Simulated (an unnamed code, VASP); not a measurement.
**Two plane-wave programs on Al2O3**

```
CELL_PARAMETERS angstrom
1.50361 0.86811 5.78282
-1.50361 0.86811 5.78282
0.00000 -1.73622 5.78282
ATOMIC_POSITIONS crystal
Al 0.80703 0.80703 0.80703
Al 0.30677 0.30677 0.30677
O 0.97183 0.97183 0.97183
O 0.41788 0.41788 0.41788
O 0.19348 0.19348 0.19348
```

Alike in both runs: task single point; functional PBE; k mesh 9 × 9 × 9; occupations gaussian, width 0.05 eV; no spin polarisation.

```csv
,VASP,unnamed code
version,VASP 6.6.1,unnamed code
potentials or method,"VASP PAW PBE potentials, release 64 (Al, O), cutoff 600 eV","scalar-relativistic, plane waves, PAW"
valence electrons in the cell,24,24
```

|  | VASP | unnamed code | unnamed code less VASP |
| --- | --- | --- | --- |
| gap on the k mesh at the Fermi level (eV) | 4.25 | 4.25 | +0.004 |
| least direct gap on the mesh (eV) | 4.25 | 4.25 | +0.004 |
| pressure (GPa) | 5.8 | 6.1 | +0.28 |
| traceless stress, the component that is largest in VASP (GPa) | -0.85 | -0.81 | +0.048 |
| rms of the force components (eV/Å) | 0.021 | 0.021 | 0.0000 |

Atom by atom the forces differ by 0.000 eV/Å (rms over components).

Cost of the runs:

- unnamed code: 7.5 s of wall time on 1 thread of an Intel Xeon Platinum 8259CL (Skylake/Cascade Lake), started by `dft run input.yaml --threads 1 --pin off --max-ram 2048MiB --backend cpu --events-out ev --progress --plain --runs-dir out`.

Each run was timed once on a host shared with other jobs, which can slow it. A time includes anything else that the run computed. The unnamed code was a development build.
